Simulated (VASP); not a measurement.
# Sr3HfBi: single point with PBE

Sr3HfBi:

```
CELL_PARAMETERS angstrom
6.99178 0.00000 0.00000
1.27900 7.36240 0.00000
2.47366 1.89916 7.69679
ATOMIC_POSITIONS crystal
Sr 0.94493 0.95742 0.52841
Sr 0.96514 0.92671 0.01938
Sr 0.38371 0.16995 0.61735
Sr 0.38947 0.21153 0.09857
Sr 0.83541 0.46686 0.67445
Sr 0.82312 0.44810 0.18600
Hf 0.29649 0.62930 0.70730
Hf 0.29208 0.62445 0.33119
Bi 0.48045 0.74035 0.94730
Bi 0.58921 0.82533 0.39006
```

* Program: VASP 6.6.1
* Task: single point
* Functional: PBE
* Potentials or basis: VASP PAW PBE potentials, release 64 (Sr_sv, Hf_pv, Bi_d)
* Cutoff: 500 eV
* k mesh: 4 × 4 × 2
* Occupations: gaussian, width 0.1 eV
* Spin: no spin polarisation
* Dipole correction: no
* Further INCAR settings: ALGO = Normal; EDIFF = 1e-06; NBANDS = 66

| Property | Result |
| --- | --- |
| Pressure | -0.1 GPa |
| Largest force | 0.081 eV/Å |
| Band gap on the k mesh | zero (bands 55 and 56 overlap by 0.04 eV) |

Forces in eV/Å, atoms in the order of the input:
```
Sr  -0.012  0.011  0.013
Sr  -0.012  0.000 -0.007
Sr   0.003 -0.026  0.001
Sr   0.004 -0.010  0.004
Sr  -0.007  0.021 -0.005
Sr  -0.009 -0.006  0.010
Hf   0.051  0.052  0.004
Hf   0.051  0.021 -0.059
Bi  -0.044 -0.058  0.029
Bi  -0.026 -0.005  0.009
```

Stress tensor (GPa, compression positive):
```
-0.08 -0.04  0.01
-0.04 -0.02 -0.02
 0.01 -0.02 -0.17
```

Levels at points of the mesh, in eV from the Fermi level:
```csv
k point,band 52,band 53,band 54,band 55,band 56,band 57,band 58,band 59
"(0.00, 0.00, 0.00)",-0.60,-0.32,-0.17,-0.03,0.17,0.25,0.43,0.57
"(0.50, 0.00, 0.00)",-0.79,-0.69,-0.47,-0.03,0.09,0.18,0.50,0.67
"(0.00, 0.50, 0.00)",-0.76,-0.51,-0.12,0.03,0.09,0.27,0.52,0.58
"(0.50, 0.50, 0.00)",-0.61,-0.43,-0.36,-0.02,0.20,0.24,0.36,0.64
"(0.00, 0.00, 0.50)",-0.54,-0.46,-0.30,-0.08,0.09,0.16,0.31,0.57
"(0.50, 0.00, 0.50)",-0.71,-0.47,-0.35,-0.15,0.00,0.12,0.29,0.64
"(0.00, 0.50, 0.50)",-0.66,-0.28,-0.20,-0.12,0.06,0.22,0.50,0.61
"(0.50, 0.50, 0.50)",-0.51,-0.38,-0.25,-0.14,0.00,0.18,0.42,0.58
```

Run time: 15 min on 1 thread of Oxide Virtual Turin-like Processor (shared host), peak memory 0.68 GiB.

Caveat: the k points lie up to 0.41 Å⁻¹ apart; spin-orbit coupling is left out, which moves the levels of the heavy elements.
